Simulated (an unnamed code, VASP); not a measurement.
**Si3Ge2 in VASP and in the unnamed code**

File INCAR:

```
PREC     = Accurate       # precision mode
ENCUT    = 500            # plane-wave cutoff, eV
EDIFF    = 1E-7           # SCF threshold, eV
ISMEAR   = 0              # smearing method
SIGMA    = 0.2            # smearing width, eV
LREAL    = False          # projectors in reciprocal space
LASPH    = True           # aspherical terms in the spheres
NELM     = 120            # most SCF steps
ALGO     = Normal         # electronic algorithm
ISIF     = 3              # what is computed and relaxed
LWAVE    = False          # write WAVECAR
LCHARG   = False          # write CHGCAR
GGA      = PE             # functional
IBRION   = 2              # ionic algorithm
NSW      = 36             # ionic steps
EDIFFG   = -0.08          # ionic threshold
GGA_COMPAT= False        
NELMIN   = 4
```

File KPOINTS:

```
regular mesh
0
Gamma
  4 4 3
```

The input POSCAR:

```
Si3Ge2
1.0
    3.7319053400      0.0000000000      0.0000000000
    0.0000000000      3.7319053400      0.0000000000
    0.0000000000      0.0000000000      5.4966443900
Si Ge
3 2
Direct
    0.5000000000      0.0000000000      0.9934612500
    0.0000000000      0.5000000000      0.9934612500
    0.0000000000      0.0000000000      0.2721384500
    0.0000000000      0.0000000000      0.7211286400
    0.5000000000      0.5000000000      0.2898103300
```

Input for the unnamed code:

```yaml
crystal:
  lattice:
    - [3.73190534, 0.0, 0.0]
    - [0.0, 3.73190534, 0.0]
    - [0.0, 0.0, 5.49664439]
  atoms:
    - { symbol: Si, position: [0.5, 0.0, 0.99346125] }
    - { symbol: Si, position: [0.0, 0.5, 0.99346125] }
    - { symbol: Si, position: [0.0, 0.0, 0.27213845] }
    - { symbol: Ge, position: [0.0, 0.0, 0.72112864] }
    - { symbol: Ge, position: [0.5, 0.5, 0.28981033] }
basis:
  ecutwfc: 420
kpoints:
  mp_grid: { grid: [4, 4, 3] }
hamiltonian:
  xc: pbe
scf:
  occupations: { method: gaussian, width: 0.2 }
  lower_state_search: "off"
output:
  forces: true
  stress: true
  eigenvalues: true
relax:
  adjacent_minimum: "off"
  f_tol: 0.08
  max_steps: 16
  cell: { stress_tol: 0.8 }
```

Alike in both runs: task relaxation of cell and atoms; functional PBE; k mesh 4 × 4 × 3; occupations gaussian, width 0.2 eV; no spin polarisation.

```csv
,VASP,unnamed code
version,VASP 6.6.1,unnamed code
potentials or method,"VASP PAW PBE potentials, release 64 (Si, Ge_d)","scalar-relativistic, plane waves, PAW"
plane-wave cutoff (eV),500,420
valence electrons in the cell,40,40
```

```tsv
	VASP	unnamed code	unnamed code less VASP
gap on the k mesh at the Fermi level, each at its own relaxed structure (eV)	none	none	-
relaxed volume (Å³/atom)	17.53	17.52	-0.007
relaxed length of the cell vector where the two differ most in proportion (Å)	6.430	6.435	+0.0048
```

A gap of «none» marks a metal or a gap that the smearing closes.

The k mesh is coarse, so the values compare programs but aren't converged.

Run times:

|  | VASP | unnamed code |
| --- | --- | --- |
| wall time | not given | 35 s |
| run on | 1 core | 1 thread |
| processor | Intel Xeon (Emerald Rapids) | Arm Neoverse V2 |
| launch command | `mpirun -np 1 vasp_std > vasp.out` | `dft run input.yaml --threads 1 --pin off --max-ram 2560MiB --backend cpu --events-out ev --progress --plain --runs-dir out` |

Each time is that of a single run on a shared host, so it is rough. The unnamed code's time covers its whole relaxation, of 12 steps. The unnamed code was a development build. These times show the scale of the cost.
